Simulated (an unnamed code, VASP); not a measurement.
**Ir: VASP beside the unnamed code**

```
Ir
1.0
     0.00000    1.84291    1.99649
     1.84291    0.00000    1.99649
     1.84291    1.84291    0.00000
Ir
1
Direct
  0.00000 0.00000 0.00000
```

Change from the starting cell: strain -0.040 along x and y, +0.040 along z, atoms carried along.

Alike in both runs: task single point; functional PBEsol; k mesh 22 × 22 × 22; occupations gaussian, width 0.15 eV; no spin polarisation.

|  | VASP | unnamed code |
| --- | --- | --- |
| version | VASP 6.6.1 | unnamed code |
| potentials or method | VASP PAW PBE potentials, release 64 (Ir_sv_GW) | scalar-relativistic, plane waves, PAW |
| plane-wave cutoff (eV) | 560 | 420 |
| valence electrons in the cell | 17 | 17 |

The unnamed code gave:

| Property | Result |
| --- | --- |
| gap on the k mesh at the Fermi level (eV) | none |
| pressure (GPa) | 16.8 |
| traceless stress, the component that is largest in VASP (GPa) | -23.19 |

Estimate VASP's values.

gap on the k mesh at the Fermi level (eV): none; pressure (GPa): 14.8; traceless stress, the component that is largest in VASP (GPa): -23.14.

VASP's potentials were made for PBE, not for PBEsol. A gap of «none» marks a metal or a gap that the smearing closes.

Neither program's run includes spin-orbit coupling.

Time and hardware:

- unnamed code: 5.9 s of wall time on 1 thread of an Arm Neoverse V2, started by `dft run input.yaml --threads 1 --pin off --max-ram 2560MiB --backend cpu --events-out ev --progress --plain --runs-dir out`.

Each time is that of a single run on a shared host, so it is rough. A run may also have computed things that aren't shown. The unnamed code was a development build. These times show the scale of the cost.
